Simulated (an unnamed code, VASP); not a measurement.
# One calculation of CdSe, two programs

POSCAR

```
CdSe
1.0
   -0.0205015423      3.0626183276      3.0626183276
    3.0626183276     -0.0205015423      3.0626183276
    3.0626183276      3.0626183276     -0.0205015423
Cd Se
1 1
Direct
   -0.0007119369     -0.0007119369     -0.0007119369
    0.2507119369      0.2507119369      0.2507119369
```

File INCAR.step1:

```
SYSTEM = CdSe
PREC = Accurate ; ENCUT = 520
EDIFF = 1E-5 ; ISMEAR = 0
SIGMA = 0.01 ; LREAL = .False.
LASPH = .True. ; NELM = 80
ALGO = Normal ; ISIF = 2
LWAVE = .True. ; GGA = PE
NBANDS = 16 ; KPAR = 2
```

Contents of INCAR.step2:

```
SYSTEM = CdSe
PREC = Accurate ; ENCUT = 520
EDIFF = 1E-7 ; ISMEAR = 0
SIGMA = 0.01 ; LREAL = .False.
LASPH = .True. ; NELM = 80
ALGO = Normal ; ISIF = 2
LWAVE = .False. ; LCHARG = .True.
GGA = PE ; LHFCALC = .True.
HFSCREEN = 0.2079 ; PRECFOCK = Normal
LVHAR = .True. ; ISTART = 1
NBANDS = 16 ; KPAR = 2
```

Contents of KPOINTS:

```
regular mesh
0
Gamma
  6 6 6
  0 0 0
```

Input for the unnamed code:

```yaml
crystal:
  lattice:
    - [-0.0205015423, 3.0626183276, 3.0626183276]
    - [3.0626183276, -0.0205015423, 3.0626183276]
    - [3.0626183276, 3.0626183276, -0.0205015423]
  atoms:
    - { symbol: Cd, position: [-0.0007119369, -0.0007119369, -0.0007119369] }
    - { symbol: Se, position: [0.2507119369, 0.2507119369, 0.2507119369] }
kpoints:
  mp_grid: { grid: [6, 6, 6] }
  band_path:
    path:
      - [0.0, 0.0, 0.0]
      - [-0.5, -0.5, 0.0]
      - [-0.375, -0.375, 0.25]
      - [-0.375, 0.0, 0.375]
      - [0.0, 0.0, 0.5]
      - [-0.5, -0.25, 0.25]
    npoints: 1
hamiltonian:
  xc: hse06
scf:
  occupations: { method: fixed }
  n_extra_bands: 4
output:
  forces: true
  stress: true
  eigenvalues: true
```

Change from the starting cell: epitaxial_111 strain +0.5%.

Alike in both runs: task single point; functional HSE06; k mesh 6 × 6 × 6; no spin polarisation.

|  | VASP | unnamed code |
| --- | --- | --- |
| version | VASP 6.6.1 | unnamed code |
| potentials or method | VASP PAW PBE potentials, release 64 (Cd, Se) | plane waves, PAW |
| plane-wave cutoff (eV) | 520 | 420 |
| occupations | gaussian, width 0.01 eV | fixed |
| valence electrons in the cell | 18 | 36 |

|  | VASP | unnamed code | unnamed code less VASP |
| --- | --- | --- | --- |
| gap on the k mesh at the Fermi level (eV) | 1.44 | 1.44 | -0.002 |
| pressure (GPa) | 0.1 | 0.0 | -0.17 |
| traceless stress, the component that is largest in VASP (GPa) | 0.15 | 0.15 | -0.001 |

VASP's potentials hold 18 valence electrons a cell and the unnamed code's 36, so a difference there can come from the potentials and not from the codes. The unnamed code's warnings: stress exchange threshold loose, stress scf threshold loose.

Time and hardware:

|  | unnamed code | VASP |
| --- | --- | --- |
| wall time | 80 s | not given |
| run on | 4 threads | 2 cores (one MPI rank each) |
| processor | Intel Xeon at 2.7 GHz | Intel Xeon 6975P-C (Granite Rapids) |
| launch command | `dft run input.yaml --threads 4 --pin off --max-ram 4608MiB --backend cpu --events-out ev --progress --plain --runs-dir out` | `mpirun -np 2 vasp_std > vasp.out` |

Each run was timed once on a host shared with other jobs, which can slow it. A time includes anything else that the run computed. The unnamed code was a development build. These times show the scale of the cost.
